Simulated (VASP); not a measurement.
# Mg (P6_3/mmc) in VASP: relaxation of cell and atoms with PBEsol+D4

Aim: the relaxation of cell and atoms of Mg with PBEsol+D4.

Program: VASP 6.6.1. These are calculated values, not measurements. Logs are shortened: lines on timing, memory, paths and dates and some standing lists are left out, and cuts for length are marked.

## (1) The cell of the first run

The structure is hexagonal, space group P6_3/mmc (No. 194). Conventional cell: a = 3.180 Å, b = 3.180 Å, c = 5.160 Å, α = 90.00°, β = 90.00°, γ = 120.00°. Within 4.2 Å of Mg (site symmetry -6m2) lie 12 Mg at 3.17 to 3.18 Å.

## (2) Relaxation of cell and atoms, PBEsol+D4

Contents of INCAR:

```
SYSTEM = Mg
PREC = Accurate
ENCUT = 600
EDIFF = 1E-7
ISMEAR = 0
SIGMA = 0.1
LREAL = .False.
LASPH = .True.
NELM = 120
ALGO = Normal
ISIF = 3
LWAVE = .False.
LCHARG = .False.
GGA = PS
IVDW = 13
IBRION = 2
NSW = 100
EDIFFG = -0.002
GGA_COMPAT = .False.
NELMIN = 4
```

Contents of KPOINTS:

```
Automatic mesh
0
Gamma
  15 15 8
  0 0 0
```

Contents of POSCAR:

```
Mg
1.0
    3.1800000000      0.0000000000      0.0000000000
   -1.5900000000      2.7539608000      0.0000000000
    0.0000000000      0.0000000000      5.1600000000
Mg
2
Direct
    0.3333333000      0.6666667000      0.2500000000
    0.6666667000      0.3333333000      0.7500000000
```

Potentials or basis: VASP PAW PBE potentials, release 64 (Mg).

The run is started by

```
cat potpaw_PBE.64/Mg/POTCAR > POTCAR
mpirun -np 1 vasp_std > vasp.out
```

OUTCAR:

```text
SYSTEM = Mg
   PREC = Accurate
   ENCUT = 600
   EDIFF = 1E-7
   ISMEAR = 0
   LREAL = .False.
   LASPH = .True.
   NELM = 120
   ISIF = 3
   GGA = PS
   IVDW = 13
   IBRION = 2
   NSW = 100
   EDIFFG = -0.002
   NELMIN = 4

 ion  position               nearest neighbor table
   1  0.333  0.667  0.250-   2 3.17   2 3.17   2 3.17   2 3.17   2 3.17   2 3.17
   2  0.667  0.333  0.750-   1 3.17   1 3.17   1 3.17   1 3.17   1 3.17   1 3.17

  LATTYP: Found a hexagonal cell.
 ALAT       =     3.1800000000
 C/A-ratio  =     1.6226415094

  Lattice vectors:

 A1 = (   3.1800000000,   0.0000000000,   0.0000000000)
 A2 = (  -1.5900000000,   2.7539608000,   0.0000000000)
 A3 = (   0.0000000000,   0.0000000000,   5.1600000000)

Analysis of symmetry for initial positions (statically):
=====================================================================
 Subroutine PRICEL returns:
 Original cell was already a primitive cell.

 Routine SETGRP: Setting up the symmetry group for a
 hexagonal supercell.

 Subroutine GETGRP returns: Found 24 space group operations
 (whereof 12 operations were pure point group operations)
 out of a pool of 24 trial point group operations.

The static configuration has the point symmetry D_3d.
 The point group associated with its full space group is D_6h.

Analysis of symmetry for dynamics (positions and initial velocities):
=====================================================================
 Subroutine PRICEL returns:
 Original cell was already a primitive cell.

 Routine SETGRP: Setting up the symmetry group for a
 hexagonal supercell.

 Subroutine GETGRP returns: Found 24 space group operations
 (whereof 12 operations were pure point group operations)
 out of a pool of 24 trial point group operations.

The dynamic configuration has the point symmetry D_3d.
 The point group associated with its full space group is D_6h.

 Subroutine INISYM returns: Found 24 space group operations
 (whereof 12 operations are pure point group operations),
 and found     1 'primitive' translations

----------------------------------------------------------------------------------------

                                     Primitive cell

  volume of cell :      45.1892

  direct lattice vectors                    reciprocal lattice vectors
     3.180000000  0.000000000  0.000000000     0.314465409  0.181556687  0.000000000
    -1.590000000  2.753960800  0.000000000     0.000000000  0.363113375  0.000000000
     0.000000000  0.000000000  5.160000000     0.000000000  0.000000000  0.193798450

  length of vectors
[... 71 lines left out ...]
   NGXF,Y,Z  is equivalent  to a cutoff of  29.28, 29.28, 27.06 a.u.
 SYSTEM =  Mg
   PREC   = accura    normal or accurate (medium, high low for compatibility)
   ISTART =      0    job   : 0-new  1-cont  2-samecut
   ICHARG =      2    charge: 1-file 2-atom 10-const
   ISPIN  =      1    spin polarized calculation?
   LNONCOLLINEAR =      F non collinear calculations
   LSORBIT =      F    spin-orbit coupling
   LASPH  =      T    aspherical Exc in radial PAW
   ENCUT  =  600.0 eV  44.10 Ry    6.64 a.u.   6.35  6.35 10.31*2*pi/ulx,y,z
   NELM   =    120;   NELMIN=  4; NELMDL= -5     # of ELM steps
   EDIFF  = 0.1E-06   stopping-criterion for ELM
   LREAL  =      F    real-space projection
   EDIFFG = -.2E-02   stopping-criterion for IOM
   NSW    =    100    number of steps for IOM
   IBRION =      2    ionic relax: 0-MD 1-quasi-New 2-CG
   NFREE  =      1    steps in history (QN), initial steepest desc. (CG)
   ISIF   =      3    stress and relaxation
   ISYM   =      2    0-nonsym 1-usesym 2-fastsym
   POTIM  = 0.5000    time-step for ionic-motion
   TEBEG  =    0.0;   TEEND  =   0.0 temperature during run
   PSTRESS=    0.0 pullay stress
   NELECT =       4.0000    total number of electrons
   NUPDOWN=      -1.0000    fix difference up-down
   EMIN   =  10.00;   EMAX   =-10.00  energy-range for DOS
   EFERMI =   0.00;   METHOD = LEGACY
   ISMEAR =     0;   SIGMA  =   0.10  broadening in eV -4-tet -1-fermi 0-gaus
   EFERMI_NEDOS =   21; number of points for ismear=-14 and -15
   IALGO  =     38    algorithm
   IMIX   =      4    mixing-type and parameters
     AMIX     =   0.40;   BMIX     =  1.00
     AMIX_MAG =   1.60;   BMIX_MAG =  1.00
  volume/ion in A,a.u.               =      22.59       152.48
  Fermi-wavevector in a.u.,A,eV,Ry     =   0.729597  1.378739  7.242550  0.532312
  Thomas-Fermi vector in A             =   1.821359
   LORBIT       =      0    0 simple, 1 ext, 2 COOP (PROOUT), +10 PAW based schemes
   GGA     = PS    functional components
   LHFCALC =     F    Hartree Fock is set to
   AEXX    =    0.0000 exact exchange contribution
   IVDW    =    13    specifies the selected vdW correction
   LEPSILON=     F    determine dielectric tensor
   LRPA    =     F    only Hartree local field effects (RPA)
 conjugate gradient relaxation of ions
 non-spin polarized calculation
 Gauss-broadening in eV      SIGMA  =   0.10
  energy-cutoff  :      600.00
  volume of cell :       45.19
 maximum number of plane-waves:      1534
 NGX is ok and might be reduce to    28

--------------------------------------- Ionic step        1  -------------------------------------------

 number of electron       4.0000000 magnetization

 Free energy of the ion-electron system (eV)
  ---------------------------------------------------
  ext. energy  EPLUGINS =         0.00000000
  ---------------------------------------------------
  free energy    TOTEN  =        -3.44894678 eV

  energy without entropy =       -3.44415111  energy(sigma->0) =       -3.44654894

------------------------ aborting loop because EDIFF is reached ----------------------------------------

  DFT-D4 for vdW energy calculation

  Edisp (eV):   -0.08873
[... 151 lines left out ...]
--------------------------------------- Ionic step        5  -------------------------------------------

 number of electron       4.0000000 magnetization

 Free energy of the ion-electron system (eV)
  ---------------------------------------------------
  ext. energy  EPLUGINS =         0.00000000
  ---------------------------------------------------
  free energy    TOTEN  =        -3.44963630 eV

  energy without entropy =       -3.44490627  energy(sigma->0) =       -3.44727129

 E-fermi :   2.7449     XC(G=0):  -8.6272

 val. band max:        2.7199989570   @ k =   0.3333   0.1333   0.1250
 cond. band min:       2.7529935380   @ k =   0.2667   0.2667   0.2500
 fundamental gap:      0.0329945809
 Fermi energy:         2.7449115333

 k-point     1 :       0.0000    0.0000    0.0000
  band No.  band energies     occupation
      1      -4.3103      2.00000
      2       1.0846      2.00000
      3       1.6360      2.00000
      4      13.7038      0.00000
      5      13.7038      0.00000
      6      13.8502      0.00000
[... 199 lines left out ...]
 k-point    24 :       0.4000    0.2000    0.0000
  band No.  band energies     occupation
      1       1.0747      2.00000
      2       1.1139      2.00000
      3       4.6309      0.00000
      4       6.0013      0.00000
      5       6.3592      0.00000
      6       6.6887      0.00000

 [... further k-points ...]

------------------------ aborting loop because EDIFF is reached ----------------------------------------

  DFT-D4 for vdW energy calculation

  Edisp (eV):   -0.08999
[... 25 lines left out ...]
  FREE ENERGIE OF THE ION-ELECTRON SYSTEM (eV)
  ---------------------------------------------------
  free  energy   TOTEN  =        -3.5396270650 eV

  energy  without entropy=       -3.5348970321  energy(sigma->0) =       -3.53726205

 reached required accuracy - stopping structural energy minimisation
```

It took 2.1 min on 1 thread of Intel Xeon 8481C, shared host; peak memory 0.21 GiB.

What came out:

* Free energy: -3.5396 eV
* Relaxed volume: 22.28 Å³/atom
* Relaxed cell: a = 3.179 Å, b = 3.179 Å, c = 5.093 Å, α = 90.00°, β = 90.00°, γ = 120.00°
* Space group after relaxing (to 0.1 Å): P6_3/mmc (No. 194)
* Energy gained by relaxing: 1.0 meV/atom
* Ionic steps: 5
* Pressure after relaxing: 0.0 GPa
* Band gap on the k mesh: zero (bands 2 and 3 overlap by 2.01 eV)
* Dispersion energy per atom: -0.045 eV

Step by step:
| step | energy change (eV) | largest force (eV/Å) | pressure (GPa) | volume (Å³) |
| --- | --- | --- | --- | --- |
| 1 | 0.0000 | 0.0000 | -0.53 | 45.19 |
| 2 | -0.0015 | 0.0000 | -0.13 | 44.71 |
| 3 | -0.0018 | 0.0000 | 0.09 | 44.46 |
| 4 | -0.0019 | 0.0000 | 0.04 | 44.52 |
| 5 | -0.0019 | 0.0000 | -0.01 | 44.57 |

Final structure:
```cif
data_structure
_symmetry_space_group_name_H-M 'P 1'
_symmetry_Int_Tables_number 1
_cell_length_a 3.1789
_cell_length_b 3.1789
_cell_length_c 5.0929
_cell_angle_alpha 90.000
_cell_angle_beta 90.000
_cell_angle_gamma 120.000
_cell_volume 44.57
loop_
_atom_site_label
_atom_site_type_symbol
_atom_site_fract_x
_atom_site_fract_y
_atom_site_fract_z
_atom_site_occupancy
Mg1 Mg 0.33333 0.66667 0.25000 1
Mg2 Mg 0.66667 0.33333 0.75000 1
```

Caveat: the PAW data sets were made with another functional, which shifts forces and pressure a little.

The gap in the log of VASP goes by the Fermi energy; the results here count the filled bands.